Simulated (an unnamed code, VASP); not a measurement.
Two plane-wave programs on GaN

```xyz
2
Lattice="3.2066 0.0000 0.0000 -1.6033 2.7770 0.0000 0.0000 0.0000 17.5000" Properties=species:S:1:pos:R:3 pbc="T T T"
Ga    0.0000    1.8513    4.5000
N     1.6033    0.9257    4.5000
```

Alike in both runs: task single point; functional PBE; dispersion D3(BJ); k mesh 9 × 9 × 1; occupations gaussian, width 0.05 eV; no spin polarisation.

```csv
,VASP,unnamed code
version,VASP 6.6.1,unnamed code
potentials or method,"VASP PAW PBE potentials, release 64 (Ga_d, N), cutoff 520 eV","scalar-relativistic, plane waves, PAW"
valence electrons in the cell,18,18
```

```csv
,VASP,unnamed code,unnamed code less VASP
gap on the k mesh at the Fermi level (eV),2.19,2.19,0.000
least direct gap on the mesh (eV),2.48,2.47,-0.012
```

How long it took:

- unnamed code: 1.1 s of wall time on 1 thread of an AMD EPYC 9R45 (Zen 5), started by `dft run input.yaml --threads 1 --pin off --max-ram 3072MiB --backend cpu --events-out ev --progress --plain --runs-dir out`.

Each run was timed once on a host shared with other jobs, which can slow it. A run may also have computed things that aren't shown. The unnamed code was a development build.
